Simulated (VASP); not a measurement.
# CF4 in VASP: further runs

CF4 is run at these levels: PBE; tasks: single point.

All numbers are computed with VASP 6.6.1; they aren't measurements. Logs are shortened: lines on timing, memory, paths and dates and some standing lists are left out, and cuts for length are marked.

### 1 The cell of the first run

The cell holds a disordered packing, 40 atoms: a = 8.996 Å, b = 8.996 Å, c = 8.996 Å, α = 90.00°, β = 90.00°, γ = 90.00°.

### 2 Single point, PBE

INCAR reads:

```
  ALGO = Normal
  EDIFF = 1E-7
  ENCUT = 520
  GGA = PE
  ISIF = 2
  ISMEAR = -1
  LASPH = True
  LCHARG = False
  LREAL = Auto
  LWAVE = False
  NBANDS = 154
  NELM = 80
  PREC = Accurate
  SIGMA = 0.02
```

KPOINTS reads:

```
k-points
0
Gamma
  1 1 1
```

POSCAR reads:

```
CF4
1.0
    8.9958830000      0.0000000000      0.0000000000
    0.0000000000      8.9958830000      0.0000000000
    0.0000000000      0.0000000000      8.9958830000
C F
8 32
Direct
    0.7072306818      0.5923895416      0.6585594054
    0.0958568674      0.4608263454      0.4250203927
    0.7933741165      0.7404140976      0.0958995233
    0.3701375320      0.1768498762      0.7683418984
    0.1716174729      0.9677213738      0.3232772770
    0.2776982240      0.6561650609     -0.0448811446
    0.5997433451      0.2127183700      0.2876033046
    0.8928192108      0.1586156451      0.8411693151
    0.8344068596      0.6638768963      0.6877732643
    0.6694236920      0.5083048471      0.7752394356
    0.6000799123      0.6915724024      0.6316030768
    0.7256699435      0.5054090904      0.5392063693
    0.1177848425      0.5112262338      0.5630886487
    0.0326139088      0.3264054090      0.4304604893
    0.0062864065      0.5542476852      0.3516985229
    0.2264008980      0.4513995467      0.3545682120
    0.9049843749      0.8389373775      0.0934002942
    0.7340780078      0.7363753627      0.2319892580
    0.6893703429      0.7813945999     -0.0020752261
    0.8452975397      0.6059435828      0.0600363205
    0.3452161820      0.2367229454      0.9020791192
    0.3433449334      0.0302270801      0.7735441836
    0.2803305287      0.2409052826      0.6687785901
    0.5120025252      0.1994487120      0.7283150775
    0.2693768852      1.0316387422      0.4150999570
    0.1915473161      0.8201065829      0.3257740921
    0.0332907111      1.0000127947      0.3676783821
    0.1930135315      1.0185472686      0.1849378990
    0.3725366621      0.7298718064      0.0424834020
    0.2011745025      0.5584069711      0.0367135835
    0.1840069997      0.7523186196     -0.1084902620
    0.3534253127      0.5838804192     -0.1504189534
    0.6404911667      0.0807517204      0.3430496217
    0.7208908222      0.2928340331      0.2564181958
    0.5207347682      0.1916616771      0.1632961418
    0.5167883648      0.2851938970      0.3871195192
    0.8902190511      0.2142376361      0.7033504583
    0.7793394836      0.0646246349      0.8585879033
    1.0209156444      0.0861372399      0.8628680616
    0.8813585297      0.2692774919      0.9397834904
```

Potentials or basis: VASP PAW PBE potentials, release 64 (C, F).

Command:

```bash
$ cat potpaw_PBE.64/C/POTCAR potpaw_PBE.64/F/POTCAR > POTCAR
$ mpirun -np 1 vasp_gam > vasp.out
```

OUTCAR:

```text
EDIFF = 1E-7
   ENCUT = 520
   GGA = PE
   ISIF = 2
   ISMEAR = -1
   LASPH = True
   LREAL = Auto
   NELM = 80
   PREC = Accurate

 ion  position               nearest neighbor table
   1  0.707  0.592  0.659-  11 1.34  10 1.34   9 1.34  12 1.34
   2  0.096  0.461  0.425-  13 1.34  16 1.34  14 1.34  15 1.34
   3  0.793  0.740  0.096-  18 1.34  20 1.34  19 1.34  17 1.34
   4  0.370  0.177  0.768-  23 1.34  21 1.34  24 1.34  22 1.34
   5  0.172  0.968  0.323-  25 1.34  27 1.34  28 1.34  26 1.34
   6  0.278  0.656  0.955-  29 1.34  31 1.34  30 1.34  32 1.34
   7  0.600  0.213  0.288-  36 1.34  34 1.34  35 1.34  33 1.34
   8  0.893  0.159  0.841-  38 1.33  37 1.34  40 1.34  39 1.34
   9  0.834  0.664  0.688-   1 1.34
  10  0.669  0.508  0.775-   1 1.34
  11  0.600  0.692  0.632-   1 1.34
  12  0.726  0.505  0.539-   1 1.34
  13  0.118  0.511  0.563-   2 1.34
  14  0.033  0.326  0.430-   2 1.34
[... 24 lines left out ...]
  39  0.021  0.086  0.863-   8 1.34
  40  0.881  0.269  0.940-   8 1.34

  LATTYP: Found a simple cubic cell.
 ALAT       =     8.9958830000

  Lattice vectors:

 A1 = (   8.9958830000,   0.0000000000,   0.0000000000)
 A2 = (   0.0000000000,   8.9958830000,   0.0000000000)
 A3 = (   0.0000000000,   0.0000000000,   8.9958830000)

Analysis of symmetry for initial positions (statically):
=====================================================================
 Subroutine PRICEL returns:
 Original cell was already a primitive cell.

 Routine SETGRP: Setting up the symmetry group for a
 simple cubic supercell.

 Subroutine GETGRP returns: Found  1 space group operations
 (whereof  1 operations were pure point group operations)
 out of a pool of 48 trial point group operations.

The static configuration has the point symmetry C_1 .

Analysis of symmetry for dynamics (positions and initial velocities):
=====================================================================
 Subroutine PRICEL returns:
 Original cell was already a primitive cell.

 Routine SETGRP: Setting up the symmetry group for a
 simple cubic supercell.

 Subroutine GETGRP returns: Found  1 space group operations
 (whereof  1 operations were pure point group operations)
 out of a pool of 48 trial point group operations.

The dynamic configuration has the point symmetry C_1 .

 Subroutine INISYM returns: Found  1 space group operations
 (whereof  1 operations are pure point group operations),
 and found     1 'primitive' translations

----------------------------------------------------------------------------------------

                                     Primitive cell

  volume of cell :     728.0000

  direct lattice vectors                    reciprocal lattice vectors
     8.995883000  0.000000000  0.000000000     0.111161962  0.000000000  0.000000000
     0.000000000  8.995883000  0.000000000     0.000000000  0.111161962  0.000000000
     0.000000000  0.000000000  8.995883000     0.000000000  0.000000000  0.111161962

  length of vectors
     8.995883000  8.995883000  8.995883000     0.111161962  0.111161962  0.111161962

  position of ions in fractional coordinates (direct lattice)
     0.707230682  0.592389542  0.658559405
     0.095856867  0.460826345  0.425020393
     0.793374116  0.740414098  0.095899523
     0.370137532  0.176849876  0.768341898
     0.171617473  0.967721374  0.323277277
     0.277698224  0.656165061  0.955118855
[... 32 lines left out ...]
     0.020915644  0.086137240  0.862868062
     0.881358530  0.269277492  0.939783490

  ion indices of the primitive-cell ions
   primitive index   ion index
                 1           1
                 2           2
                 3           3
                 4           4
                 5           5
                 6           6
[... 32 lines left out ...]
                39          39
                40          40

----------------------------------------------------------------------------------------

 KPOINTS: k-points

Automatic generation of k-mesh.
 Grid dimensions read from file:
 generate k-points for:    1    1    1

 Generating k-lattice:

  Cartesian coordinates                     Fractional coordinates (reciprocal lattice)
     0.111161962  0.000000000  0.000000000     1.000000000  0.000000000  0.000000000
     0.000000000  0.111161962  0.000000000     0.000000000  1.000000000  0.000000000
     0.000000000  0.000000000  0.111161962     0.000000000  0.000000000  1.000000000

  Length of vectors
     0.111161962  0.111161962  0.111161962

  Shift w.r.t. Gamma in fractional coordinates (k-lattice)
     0.000000000  0.000000000  0.000000000

 Subroutine IBZKPT returns following result:
 ===========================================

 Found      1 irreducible k-points:

 Following reciprocal coordinates:
            Coordinates               Weight
  0.000000  0.000000  0.000000      1.000000
   k-points           NKPTS =      1   k-points in BZ     NKDIM =      1   number of bands    NBANDS=    154
   number of dos      NEDOS =    301   number of ions     NIONS =     40
   total plane-waves  NPLWV = 343000
   dimension x,y,z NGX =    70 NGY =   70 NGZ =   70
   dimension x,y,z NGXF=   140 NGYF=  140 NGZF=  140
   ions per type =               8  32
   NGX,Y,Z   is equivalent  to a cutoff of  12.94, 12.94, 12.94 a.u.
   NGXF,Y,Z  is equivalent  to a cutoff of  25.87, 25.87, 25.87 a.u.
 SYSTEM =  unknown system
   PREC   = accura    normal or accurate (medium, high low for compatibility)
   ISTART =      0    job   : 0-new  1-cont  2-samecut
   ICHARG =      2    charge: 1-file 2-atom 10-const
   ISPIN  =      1    spin polarized calculation?
   LNONCOLLINEAR =      F non collinear calculations
   LSORBIT =      F    spin-orbit coupling
   LASPH  =      T    aspherical Exc in radial PAW
   ENCUT  =  520.0 eV  38.22 Ry    6.18 a.u.  16.73 16.73 16.73*2*pi/ulx,y,z
   NELM   =     80;   NELMIN=  2; NELMDL= -5     # of ELM steps
   EDIFF  = 0.1E-06   stopping-criterion for ELM
   LREAL  =      T    real-space projection
   EDIFFG = 0.1E-05   stopping-criterion for IOM
   NSW    =      0    number of steps for IOM
   IBRION =     -1    ionic relax: 0-MD 1-quasi-New 2-CG
   NFREE  =      0    steps in history (QN), initial steepest desc. (CG)
   ISIF   =      2    stress and relaxation
   ISYM   =      2    0-nonsym 1-usesym 2-fastsym
   POTIM  = 0.5000    time-step for ionic-motion
   TEBEG  =    0.0;   TEEND  =   0.0 temperature during run
   PSTRESS=    0.0 pullay stress
   NELECT =     256.0000    total number of electrons
   NUPDOWN=      -1.0000    fix difference up-down
   EMIN   =  10.00;   EMAX   =-10.00  energy-range for DOS
   EFERMI =   0.00;   METHOD = LEGACY
   ISMEAR =    -1;   SIGMA  =   0.02  broadening in eV -4-tet -1-fermi 0-gaus
   EFERMI_NEDOS =   21; number of points for ismear=-14 and -15
   IALGO  =     38    algorithm
   IMIX   =      4    mixing-type and parameters
     AMIX     =   0.40;   BMIX     =  1.00
     AMIX_MAG =   1.60;   BMIX_MAG =  1.00
  volume/ion in A,a.u.               =      18.20       122.82
  Fermi-wavevector in a.u.,A,eV,Ry     =   1.155521  2.183617 18.166878  1.335228
  Thomas-Fermi vector in A             =   2.292148
   LORBIT       =      0    0 simple, 1 ext, 2 COOP (PROOUT), +10 PAW based schemes
   GGA     = PE    functional components
   LHFCALC =     F    Hartree Fock is set to
   AEXX    =    0.0000 exact exchange contribution
   IVDW    =     0    specifies the selected vdW correction
   LEPSILON=     F    determine dielectric tensor
   LRPA    =     F    only Hartree local field effects (RPA)
 non-spin polarized calculation
  energy-cutoff  :      520.00
  volume of cell :      728.00
 maximum number of plane-waves:      9775
 NGX is ok and might be reduce to    70
   NGX = 33   NGY = 33   NGZ = 33

 number of electron     256.0000021 magnetization

 Free energy of the ion-electron system (eV)
  ---------------------------------------------------
  ext. energy  EPLUGINS =         0.00000000
  ---------------------------------------------------
  free energy    TOTEN  =      -204.89476799 eV

  energy without entropy =     -204.89476799  energy(sigma->0) =     -204.89476799

 E-fermi :  -5.8802     XC(G=0):  -6.6508

 val. band max:       -6.3770536274   @ k =   0.0000   0.0000   0.0000
 cond. band min:       2.4176023494   @ k =   0.0000   0.0000   0.0000
 fundamental gap:      8.7946559767
 Fermi energy:        -5.8802014533

 k-point     1 :       0.0000    0.0000    0.0000
  band No.  band energies     occupation
      1     -30.8574      2.00000
      2     -30.8381      2.00000
      3     -30.8273      2.00000
      4     -30.8219      2.00000
      5     -30.8125      2.00000
      6     -30.8059      2.00000
[... 132 lines left out ...]
    139       5.7462      0.00000
    140       5.8229      0.00000
 [bands above 140 left out]

------------------------ aborting loop because EDIFF is reached ----------------------------------------

  FORCE on cell =-STRESS in cart. coord.  units (eV):
  Direction    XX          YY          ZZ          XY          YZ          ZX
  --------------------------------------------------------------------------------------
  -------------------------------------------------------------------------------------
  Total        5.3043885      4.6740053      5.1379768      0.1796318      0.0086889      0.1907358
  in kB       11.6738607     10.2865180     11.3076231      0.3953324      0.0191225      0.4197700
  external PRESSURE =      11.0893340 kB  Pullay stress =       0.0000000 kB

 VOLUME and BASIS-vectors are now :
 -----------------------------------------------------------------------------
  energy-cutoff  :      520.00
  volume of cell :      728.00
      direct lattice vectors                 reciprocal lattice vectors
     8.995883000  0.000000000  0.000000000     0.111161962  0.000000000  0.000000000
     0.000000000  8.995883000  0.000000000     0.000000000  0.111161962  0.000000000
     0.000000000  0.000000000  8.995883000     0.000000000  0.000000000  0.111161962

 POSITION                                       TOTAL-FORCE (eV/Angst)
 -----------------------------------------------------------------------------------
      6.36216      5.32907      5.92432         0.011978     -0.040114     -0.008137
      0.86232      4.14554      3.82343        -0.015475      0.003108     -0.049919
      7.13710      6.66068      0.86270         0.017079     -0.012210     -0.017940
      3.32971      1.59092      6.91191         0.099403     -0.104371      0.006581
      1.54385      8.70551      2.90816        -0.051088     -0.027991     -0.044570
      2.49814      5.90278      8.59214        -0.023391      0.001553     -0.026455
[... 32 lines left out ...]
      0.18815      0.77488      7.76226         0.313525     -0.182811      0.050440
      7.92860      2.42239      8.45418        -0.017661      0.287828      0.248468
 -----------------------------------------------------------------------------------
    total drift:                                0.005508     -0.000990      0.022488

  FREE ENERGIE OF THE ION-ELECTRON SYSTEM (eV)
  ---------------------------------------------------
  free  energy   TOTEN  =      -204.8947679920 eV

  energy  without entropy=     -204.8947679919  energy(sigma->0) =     -204.89476799
```

Wall time 2.2 min (1 thread of AMD EPYC 7R43 (Zen 3), shared host); peak memory 0.61 GiB.

Results:

* Free energy: -204.8948 eV
* Pressure: 1.1 GPa
* Largest force: 0.433 eV/Å
* Band gap on the k mesh: 8.79 eV

Forces on the atoms (eV/Å):
```
C    0.012 -0.040 -0.008
C   -0.015  0.003 -0.050
C    0.017 -0.012 -0.018
C    0.099 -0.104  0.007
C   -0.051 -0.028 -0.045
C   -0.023  0.002 -0.026
C    0.006 -0.020 -0.013
C    0.037  0.026  0.005
F    0.317  0.171  0.086
F   -0.075 -0.186  0.260
F   -0.302  0.267 -0.086
F    0.039 -0.173 -0.267
F    0.049  0.152  0.368
F   -0.134 -0.324  0.005
F   -0.189  0.205 -0.164
F    0.322 -0.024 -0.170
F    0.269  0.228 -0.003
F   -0.170 -0.015  0.390
F   -0.257  0.102 -0.247
F    0.112 -0.322 -0.090
F   -0.003  0.096  0.287
F   -0.029 -0.176 -0.012
F   -0.233  0.121 -0.256
F    0.177  0.051 -0.016
F    0.272  0.181  0.232
F    0.029 -0.257 -0.019
F   -0.247  0.034  0.072
F    0.009  0.082 -0.225
F    0.271  0.204  0.245
F   -0.232 -0.277  0.201
F   -0.277  0.243 -0.174
F    0.194 -0.192 -0.285
F    0.104 -0.324  0.145
F    0.333  0.210 -0.108
F   -0.173 -0.062 -0.302
F   -0.227  0.175  0.272
F   -0.004  0.156 -0.357
F   -0.323 -0.281  0.067
F    0.314 -0.183  0.050
F   -0.018  0.288  0.248
```

Caveat: the k points lie up to 0.70 Å⁻¹ apart.

### 3 Single point, PBE

INCAR reads:

```
SYSTEM = CF4
  PREC = Accurate
  ENCUT = 520
  EDIFF = 1E-6
  ISMEAR = -1
  SIGMA = 0.02
  LREAL = Auto
  LASPH = .TRUE.
  NELM = 80
  ALGO = Normal
  ISIF = 2
  LWAVE = .FALSE.
  LCHARG = .FALSE.
  GGA = PE
  NBANDS = 154
```

KPOINTS reads:

```
regular mesh
0
G
  1 1 1
  0 0 0
```

POSCAR reads:

```
CF4
1.0
    8.9958830000      0.0000000000      0.0000000000
    0.0000000000      8.9958830000      0.0000000000
    0.0000000000      0.0000000000      8.9958830000
C F
8 32
Direct
    0.6965297348      0.6131693798      0.6687170120
    0.1079160323      0.4537297784      0.4146341165
    0.7836584802      0.7374818014      0.0953102658
    0.3751160392      0.1880860389      0.7595252184
    0.1617184216      0.9515908555      0.3275831844
    0.2831406322      0.6538991225     -0.0506898545
    0.6303327867      0.2152651385      0.2839743469
    0.8963100120      0.1732792656      0.8339481516
    0.8223984238      0.6966742453      0.6929280872
    0.6811893841      0.5292643313      0.7894055536
    0.5860458612      0.7079127196      0.6557110625
    0.6987974388      0.5156358748      0.5522748573
    0.1311933470      0.4872117612      0.5586333215
    0.0627731597      0.3120093936      0.4085869058
    0.0017563590      0.5379794290      0.3632328255
    0.2359079148      0.4765068643      0.3497933444
    0.8854383722      0.8476766539      0.0920087556
    0.7358032558      0.7196180742      0.2376531576
    0.6769985781      0.7647831791     -0.0031347673
    0.8496331044      0.6128803587      0.0561479068
    0.3545955411      0.2573288248      0.8853827912
    0.3408114579      0.0520015656      0.7695186787
    0.2741920943      0.2316948764      0.6453174191
    0.5188929202      0.2029372770      0.7120812932
    0.2636317080      1.0230124158      0.4044627970
    0.1795599165      0.8009108166      0.3481926121
    0.0245445611      0.9805263141      0.3742045111
    0.1797933566      0.9917425560      0.1868187926
    0.3684129729      0.7592806621      0.0102269005
    0.2324063130      0.5489511146      0.0405852322
    0.1674210303      0.7241534822     -0.1106950813
    0.3535728510      0.5757856122     -0.1585836543
    0.6929947844      0.0855947104      0.3314405045
    0.7419838608      0.3080964926      0.2409769002
    0.5424036751      0.1909317851      0.1660648543
    0.5494513435      0.2756594322      0.3934466466
    0.8884730937      0.2282710880      0.6975301924
    0.7738428790      0.0979003395      0.8753782147
    1.0143973638      0.0788360631      0.8467540096
    0.9170194855      0.2865755368      0.9314483081
```

Potentials or basis: VASP PAW PBE potentials, release 64 (C, F).

Command:

```bash
$ cat potpaw_PBE.64/C/POTCAR potpaw_PBE.64/F/POTCAR > POTCAR
$ mpirun -np 1 vasp_gam > vasp.out
```

Wall time 2.2 min (1 thread of AMD EPYC 7R43 (Zen 3), shared host); peak memory 0.59 GiB.

It converged, with:

* Free energy: -203.7546 eV
* Pressure: 1.1 GPa
* Largest force: 4.307 eV/Å
* Band gap on the k mesh: 8.25 eV

Forces on the atoms (eV/Å):
```
C    0.948 -0.390  0.575
C    0.003 -0.514  2.117
C    0.850  0.039  0.614
C   -0.270  1.378 -3.008
C   -0.144 -1.305  0.231
C   -0.548 -0.529 -1.256
C    0.748 -0.076 -0.139
C    0.797 -0.221  1.387
F   -0.185 -0.749 -1.131
F   -0.372 -0.516  0.747
F   -0.907  0.423 -0.473
F    0.577  1.217  0.122
F   -0.298  0.277  0.935
F    0.174 -0.628 -0.505
F   -1.041  1.052 -1.002
F    1.084 -0.145 -1.536
F   -0.230  0.295  0.082
F   -0.507  0.479 -0.576
F   -0.727  0.499  0.347
F    0.668 -1.241 -0.340
F   -0.152  0.981  0.622
F   -0.032 -4.133  1.213
F    1.344  1.237  1.088
F   -0.841  0.379  0.203
F    0.589  0.440  1.024
F    0.363  0.596 -0.535
F   -0.478  0.619  0.142
F   -0.268 -0.293 -0.880
F    0.415 -0.665  0.442
F    0.059  0.221  1.320
F   -0.710  0.342 -0.402
F    0.643  0.680 -0.147
F   -0.454  0.516 -0.206
F   -0.482 -0.210  0.370
F   -0.066 -0.239 -0.017
F    0.222 -0.018 -0.066
F   -0.285 -0.199 -0.321
F   -0.078  0.175 -0.496
F   -0.342  0.319 -0.332
F   -0.064 -0.095 -0.216
```

Stress tensor (GPa, compression positive):
```
 0.76 -0.71 -0.32
-0.71  1.35 -0.26
-0.32 -0.26  1.19
```

Levels at points of the mesh, in eV from the valence-band top:
```csv
k point,band 126,band 127,band 128,band 129,band 130,band 131
"(0.00, 0.00, 0.00)",-0.29,-0.25,0.00,8.25,9.96,10.10
```

Caveat: the k points lie up to 0.70 Å⁻¹ apart.

(Part 1 of 2 ends here.)
